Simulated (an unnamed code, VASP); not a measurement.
Sr: VASP beside the unnamed code

INCAR

```
SYSTEM = Sr
PREC     = Accurate       ! precision mode
ENCUT    = 500            ! plane-wave cutoff, eV
EDIFF    = 1E-6           ! SCF threshold, eV
ISMEAR   = -1             ! smearing method
SIGMA    = 0.1            ! smearing width, eV
LREAL    = .FALSE.        ! projectors in reciprocal space
LASPH    = .TRUE.         ! aspherical terms in the spheres
NELM     = 120            ! most SCF steps
ALGO     = Normal         ! electronic algorithm
ISIF     = 2              ! what is computed and relaxed
LWAVE    = .FALSE.        ! write WAVECAR
LCHARG   = .TRUE.         ! write CHGCAR
GGA      = CA             ! functional
LELF     = .TRUE.         ! ELF
LVHAR    = .TRUE.       
NBANDS   = 11             ! bands
GGA_COMPAT= .FALSE.
```

Contents of KPOINTS:

```
regular mesh
0
G
  9 9 9
  0 0 0
```

Contents of POSCAR:

```
Sr
1.0
    0.0000000000      2.9028949114      2.9028949114
    2.9028949114      0.0000000000      2.9028949114
    2.9028949114      2.9028949114      0.0000000000
Sr
1
Direct
    0.0000000000      0.0000000000      0.0000000000
```

Input for the unnamed code:

```yaml
crystal:
  lattice:
    - [0.0, 2.9028949114, 2.9028949114]
    - [2.9028949114, 0.0, 2.9028949114]
    - [2.9028949114, 2.9028949114, 0.0]
  atoms:
    - { symbol: Sr, position: [0.0, 0.0, 0.0] }
hamiltonian:
  xc: lda
  pseudopotentials:
    kind: paw
    paw:
      Sr: "pseudopotentials/Sr.paw"
basis:
  ecutwfc: 600
  fft_grid_basis: typed
kpoints:
  mp_grid: { grid: [9, 9, 9], shift: [0, 0, 0] }
magnetization:
  spin_polarized: false
scf:
  occupations: { method: fermi_dirac, width: 0.1 }
  lower_state_search: "off"
output:
  stress: true
```

Alike in both runs: task single point; functional LDA; k mesh 9 × 9 × 9; occupations fermi-dirac, width 0.1 eV; no spin polarisation.

|  | VASP | unnamed code |
| --- | --- | --- |
| version | VASP 6.6.1 | unnamed code |
| potentials or method | VASP PAW LDA potentials, release 64 (Sr_sv), cutoff 500 eV | plane waves (600 eV) with PAW, scalar-relativistic |
| valence electrons in the cell | 10 | 10 |

```tsv
	VASP	unnamed code	unnamed code less VASP
pressure (GPa)	0.0	0.0	+0.01
```

LDA's correlation is that of Perdew and Zunger in VASP and of Perdew and Wang (1992) in the unnamed code.

Cost of the runs:

|  | VASP | unnamed code |
| --- | --- | --- |
| wall time | not given | 1 s |
| run on | 1 core | 2 threads |
| processor | Intel Xeon 6975P-C (Granite Rapids) | Arm Neoverse V1 |
| launch command | `mpirun -np 1 vasp_std > vasp.out` | `dft run input.yaml --threads 2 --pin off --max-ram 5120MiB --backend cpu --events-out ev --progress --plain --runs-dir out` |

Each time is that of a single run on a host shared with other jobs, which can slow it. A run may also have computed things that aren't shown. The unnamed code was a development build. These times show the scale of the cost.
